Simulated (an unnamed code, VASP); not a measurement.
P in VASP and in the unnamed code

```
P
1.0
     1.64434   -5.12487    0.00000
     1.64434    5.12487    0.00000
     0.00000    0.00000    4.28803
P
4
Direct
  0.89479 0.10521 0.07601
  0.60521 0.39479 0.57601
  0.10521 0.89479 0.92399
  0.39479 0.60521 0.42399
```

Change from the starting cell: volume scaled by 0.98, ions relaxed.

Alike in both runs: functional PBE; k mesh 15 × 15 × 11; occupations fermi-dirac, width 0.05 eV; no spin polarisation.

The unnamed code relaxed the structure, and its values are those at the end. VASP's run is a single point on that final structure, the one shown.

|  | VASP | unnamed code |
| --- | --- | --- |
| version | VASP 6.6.1 | unnamed code |
| potentials or method | VASP PAW PBE potentials, release 64 (P) | plane-wave PAW, scalar-relativistic |
| plane-wave cutoff (eV) | 520 | 420 |
| valence electrons in the cell | 20 | 20 |

|  | VASP | unnamed code | unnamed code less VASP |
| --- | --- | --- | --- |
| pressure (GPa) | 3.0 | 3.4 | +0.35 |
| rms of the force components (eV/Å) | 0.035 | 0.001 | -0.0333 |

With one functional, cell and mesh, what is left measures potentials, basis and numerics. The unnamed code's warnings: stress scf threshold loose.

Time and hardware:

- unnamed code: 30 s of wall time on 1 thread of an Intel Xeon 6975P-C (Granite Rapids), started by `dft run input.yaml --threads 1 --pin off --max-ram 3072MiB --backend cpu --events-out ev --progress --plain --runs-dir out`.

Each time is that of a single run on a shared host, so it is rough. The unnamed code's time covers its whole relaxation, of 3 steps. The unnamed code was a development build. These times show the scale of the cost.
